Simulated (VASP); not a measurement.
## P: single point with r2SCAN

The system is P.

```
P
1.0
    -2.44764    2.44764    1.24999
     2.44764   -2.44764    1.24999
     2.44764    2.44764   -1.24999
P
2
Cartesian
  0.0000 0.0000 0.0000
  0.0000 2.4476 0.6250
```

```yaml
Program: VASP 6.6.1
Task: single point
Functional: r2SCAN
Potentials_or_basis: VASP PAW PBE potentials, release 64 (P)
Cutoff: 520 eV
k_mesh: 24 × 24 × 24
Occupations: gaussian, width 0.1 eV
Spin: no spin polarisation
```

| Quantity | Value |
| --- | --- |
| Pressure | -0.3 GPa |
| Band gap on the k mesh | zero (bands 5 and 6 overlap by 8.68 eV) |

Stress tensor (GPa, compression positive):
```
-0.34  0.00  0.00
 0.00 -0.34  0.00
 0.00  0.00 -0.26
```

Levels at points of the mesh, in eV from the Fermi level:
```csv
k point,band 3,band 4,band 5,band 6,band 7,band 8
"(0.00, 0.00, 0.00)",-5.46,-5.46,1.48,4.78,4.78,6.23
"(0.50, 0.00, 0.00)",-5.43,-5.16,-3.77,0.62,1.27,2.83
"(0.50, 0.50, 0.00)",-2.58,-2.58,-0.95,-0.95,6.86,6.86
"(0.50, 0.50, 0.50)",-8.86,-8.86,5.34,5.34,7.62,7.62
```

It took 37 min on 1 thread of Intel Xeon 8259CL (shared host), peak memory 0.39 GiB.

Caveat: the PAW data sets were made with another functional, which shifts forces and pressure a little.
